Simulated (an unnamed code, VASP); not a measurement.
**One calculation of Hf3H8, two programs**

File INCAR:

```
PREC     = Accurate       # precision mode
ENCUT    = 520            # plane-wave cutoff, eV
EDIFF    = 1E-6           # SCF threshold, eV
ISMEAR   = 0              # smearing method
SIGMA    = 0.1            # smearing width, eV
LREAL    = F              # projectors in reciprocal space
LASPH    = T              # aspherical terms in the spheres
NELM     = 60             # most SCF steps
ALGO     = Normal         # electronic algorithm
ISIF     = 2              # what is computed and relaxed
LWAVE    = F              # write WAVECAR
LCHARG   = F              # write CHGCAR
GGA      = PE             # functional
NBANDS   = 30             # bands
```

The input KPOINTS:

```
regular mesh
0
Gamma
  4 4 4
```

The input POSCAR:

```
Hf3H8
1.0
    4.6542751000      0.0000000000      0.0000000000
    0.0000000000      4.6542751000      0.0000000000
    0.0000000000      0.0000000000      4.6542751000
Hf H
3 8
Direct
    0.5000000000      0.0000000000      0.0000000000
    0.0000000000      0.5000000000      0.0000000000
    0.0000000000      0.0000000000      0.5000000000
    0.7452130000      0.7452130000      0.7452130000
    0.2547870000      0.2547870000      0.7452130000
    0.2547870000      0.7452130000      0.2547870000
    0.7452130000      0.2547870000      0.2547870000
    0.7452130000      0.7452130000      0.2547870000
    0.2547870000      0.2547870000      0.2547870000
    0.7452130000      0.2547870000      0.7452130000
    0.2547870000      0.7452130000      0.7452130000
```

Input for the unnamed code:

```yaml
crystal:
  lattice:
    - [4.6542751, 0.0, 0.0]
    - [0.0, 4.6542751, 0.0]
    - [0.0, 0.0, 4.6542751]
  atoms:
    - { symbol: Hf, position: [0.5, 0.0, 0.0] }
    - { symbol: Hf, position: [0.0, 0.5, 0.0] }
    - { symbol: Hf, position: [0.0, 0.0, 0.5] }
    - { symbol: H, position: [0.745213, 0.745213, 0.745213] }
    - { symbol: H, position: [0.254787, 0.254787, 0.745213] }
    - { symbol: H, position: [0.254787, 0.745213, 0.254787] }
    - { symbol: H, position: [0.745213, 0.254787, 0.254787] }
    - { symbol: H, position: [0.745213, 0.745213, 0.254787] }
    - { symbol: H, position: [0.254787, 0.254787, 0.254787] }
    - { symbol: H, position: [0.745213, 0.254787, 0.745213] }
    - { symbol: H, position: [0.254787, 0.745213, 0.745213] }
basis:
  ecutwfc: 420
kpoints:
  mp_grid: { grid: [4, 4, 4] }
hamiltonian:
  xc: pbe
scf:
  occupations: { method: gaussian, width: 0.1 }
  lower_state_search: "off"
output:
  forces: true
  stress: true
  eigenvalues: true
```

Alike in both runs: task single point; functional PBE; k mesh 4 × 4 × 4; occupations gaussian, width 0.1 eV; no spin polarisation.

```csv
,VASP,unnamed code
version,VASP 6.6.1,unnamed code
potentials or method,"VASP PAW PBE potentials, release 64 (Hf_pv, H)","scalar-relativistic, plane waves, PAW"
plane-wave cutoff (eV),520,420
valence electrons in the cell,38,86
```

The unnamed code gave:

```
gap on the k mesh at the Fermi level (eV) : none
pressure (GPa)                            : -0.1
rms of the force components (eV/Å)        : 0.004
```

Which values does VASP return?

gap on the k mesh at the Fermi level (eV): none; pressure (GPa): -0.8; rms of the force components (eV/Å): 0.002.

Atom by atom the forces differ by 0.007 eV/Å (rms over components). A gap of «none» marks a metal or a gap that the smearing closes. VASP's potentials hold 38 valence electrons a cell and the unnamed code's 86, so a difference there can come from the potentials and not from the codes.

Spin-orbit coupling is off throughout.

Run times:

|  | unnamed code | VASP |
| --- | --- | --- |
| wall time | 1.2 s | not given |
| run on | 4 threads | 1 core |
| processor | Arm Neoverse V1 | Intel Xeon 8259CL |
| launch command | `dft run input.yaml --threads 4 --pin off --max-ram 8192MiB --backend cpu --events-out ev --progress --plain --runs-dir out` | `mpirun -np 1 vasp_std > vasp.out` |

Each time is that of a single run on a shared host, so it is rough. A run may also have computed things that aren't shown. The unnamed code was a development build. These times show the scale of the cost.
